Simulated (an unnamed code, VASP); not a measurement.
# One calculation of SiW6, two programs

The input INCAR:

```
ALGO = Normal
DIPOL = 0.5 0.5 0.318
EDIFF = 1E-7
ENCUT = 520
GGA = PE
IDIPOL = 3
ISIF = 2
ISMEAR = 0
IVDW = 12
LASPH = True
LCHARG = False
LDIPOL = True
LREAL = False
LWAVE = False
NBANDS = 53
NELM = 100
PREC = Accurate
SIGMA = 0.1
```

Contents of KPOINTS:

```
k-points
0
Gamma
  6 6 1
```

POSCAR

```
SiW6
1.0
    4.4682526324      0.0000000000      0.0000000000
   -2.2341263162      3.8696202902      0.0000000000
    0.0000000000      0.0000000000     21.7259061349
W Si
6 1
Direct
    0.6666666667      0.3333333333      0.1841119986
    0.3333333333      0.6666666667      0.2260931360
    0.0000000000      0.0000000000      0.2680742733
    0.6666666667      0.3333333333      0.3070897866
    0.3333333333      0.6666666667      0.3466976876
    0.0000000000      0.0000000000      0.3832248047
    0.0000000000      0.0000000000      0.5121032037
```

Input for the unnamed code:

```yaml
crystal:
  lattice:
    - [4.4682526324, 0.0, 0.0]
    - [-2.2341263162, 3.8696202902, 0.0]
    - [0.0, 0.0, 21.7259061349]
  atoms:
    - { symbol: W, position: [0.6666666667, 0.3333333333, 0.1841119986] }
    - { symbol: W, position: [0.3333333333, 0.6666666667, 0.226093136] }
    - { symbol: W, position: [0.0, 0.0, 0.2680742733] }
    - { symbol: W, position: [0.6666666667, 0.3333333333, 0.3070897866] }
    - { symbol: W, position: [0.3333333333, 0.6666666667, 0.3466976876] }
    - { symbol: W, position: [0.0, 0.0, 0.3832248047] }
    - { symbol: Si, position: [0.0, 0.0, 0.5121032037] }
basis:
  ecutwfc: 420
kpoints:
  mp_grid: { grid: [6, 6, 1] }
hamiltonian:
  xc: pbe
  pseudopotentials: { kind: paw, paw: { folder: soft_1 } }
  dispersion: d3bj
scf:
  occupations: { method: gaussian, width: 0.1 }
output:
  forces: true
  eigenvalues: true
efield:
  axis: 3
  dipole_correction: true
  ramp_width: 0.04
```

Alike in both runs: task single point; functional PBE; dispersion D3(BJ); k mesh 6 × 6 × 1; occupations gaussian, width 0.1 eV; no spin polarisation.

```csv
,VASP,unnamed code
version,VASP 6.6.1,unnamed code
potentials or method,"VASP PAW PBE potentials, release 64 (W_sv, Si)","scalar-relativistic, plane waves, PAW"
plane-wave cutoff (eV),520,420
valence electrons in the cell,88,88
```

|  | VASP | unnamed code | unnamed code less VASP |
| --- | --- | --- | --- |
| gap on the k mesh at the Fermi level (eV) | none | none | - |
| rms of the force components (eV/Å) | 0.966 | 0.954 | -0.0117 |

Atom by atom the forces differ by 0.022 eV/Å (rms over components). A gap of «none» marks a metal or a gap that the smearing closes.

Neither program's run includes spin-orbit coupling.

Cost of the runs:

- unnamed code: 31 s of wall time on 1 thread of an Arm Neoverse N1, started by `dft run input.yaml --threads 1 --pin off --max-ram 3072MiB --backend cpu --events-out ev --progress --plain --runs-dir out`.

Each time is that of a single run on a host shared with other jobs, which can slow it. A run may also have computed things that aren't shown. The unnamed code was a development build. These times show the scale of the cost.
